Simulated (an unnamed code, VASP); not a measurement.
## Two plane-wave programs on MgO

```
CELL_PARAMETERS angstrom
-3.52132 0.00000 0.00000
-1.76066 -3.04955 0.00000
-3.22787 -2.03303 12.71815
ATOMIC_POSITIONS crystal
Mg 0.61805 0.61110 0.08335
Mg 0.42360 0.38888 0.41668
Mg 0.22916 0.16666 0.75002
Mg 0.79860 0.72221 0.91668
Mg 0.18749 0.16666 0.25002
Mg 0.99305 0.94443 0.58335
O 0.13193 0.05554 0.91668
O 0.52082 0.49999 0.25002
O 0.32638 0.27777 0.58335
O 0.28471 0.27777 0.08335
O 0.09027 0.05554 0.41668
O 0.89582 0.83332 0.75002
```

Alike in both runs: task single point; functional PBE; k mesh 7 × 7 × 2; occupations gaussian, width 0.05 eV; no spin polarisation.

```csv
,VASP,unnamed code
version,VASP 6.6.1,unnamed code
potentials or method,"VASP PAW PBE potentials, release 64 (Mg, O)","scalar-relativistic, plane waves, PAW"
plane-wave cutoff (eV),520,520
valence electrons in the cell,48,96
```

```tsv
	VASP	unnamed code	unnamed code less VASP
gap on the k mesh at the Fermi level (eV)	2.73	2.76	+0.035
least direct gap on the mesh (eV)	2.73	2.76	+0.035
pressure (GPa)	0.2	0.7	+0.48
traceless stress, the component that is largest in VASP (GPa)	10.68	10.53	-0.151
rms of the force components (eV/Å)	1.077	1.048	-0.0287
```

Atom by atom the forces differ by 0.030 eV/Å (rms over components). VASP's potentials hold 48 valence electrons a cell and the unnamed code's 96, so a difference there can come from the potentials and not from the codes.

Run times:

- unnamed code: 41 s of wall time on 2 threads of an Arm Neoverse N1, started by `dft run input.yaml --threads 2 --pin off --max-ram 4096MiB --backend cpu --events-out ev --progress --plain --runs-dir out`.

Each run was timed once on a shared host, so it is rough. A time includes anything else that the run computed. The unnamed code was a development build. These times show the scale of the cost.
